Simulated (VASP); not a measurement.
Crystal: Na.

```
Na
1.0
    -2.14100    2.14100    2.14100
     2.14100   -2.14100    2.14100
     2.14100    2.14100   -2.14100
Na
1
Direct
  0.00000 0.00000 0.00000
```

- Program: VASP 6.6.1
- Task: relaxation of volume and atoms at fixed shape
- Functional: LDA
- Potentials or basis: VASP PAW LDA potentials, release 64 (Na_pv)
- Cutoff: 500 eV
- k mesh: 7 × 7 × 7
- Occupations: fermi-dirac, width 0.02 eV
- Spin: no spin polarisation

At the start: pressure -1.1 GPa; volume 39.26 Å³/atom.

Question: How do energy, volume and symmetry change on relaxing?

Answer: Over 3 steps the energy falls by 24.1 meV/atom and the volume is 33.22 Å³/atom (-15.4 %); space group Im-3m (No. 229, to 0.1 Å) before and after.

The path:
```csv
step,energy change (eV),largest force (eV/Å),pressure (GPa),volume (Å³)
1,0.0000,0.0000,-1.14,39.26
2,-0.0102,0.0000,-0.94,37.68
3,-0.0241,0.0000,0.01,33.22
```

Final structure:
```
Na
1.0
    -2.02512    2.02512    2.02512
     2.02512   -2.02512    2.02512
     2.02512    2.02512   -2.02512
Na
1
Direct
  0.00000 0.00000 0.00000
```

Caveat: the volume moved by over 15 % at a fixed basis, so the end points are rough.

The LDA cell relaxation behind this took 6.4 s of wall time on one MPI rank of AMD EPYC 7R13 (Zen 3). The command was `mpirun -np 1 vasp_std > vasp.out`. The host was shared, so the time is rough.
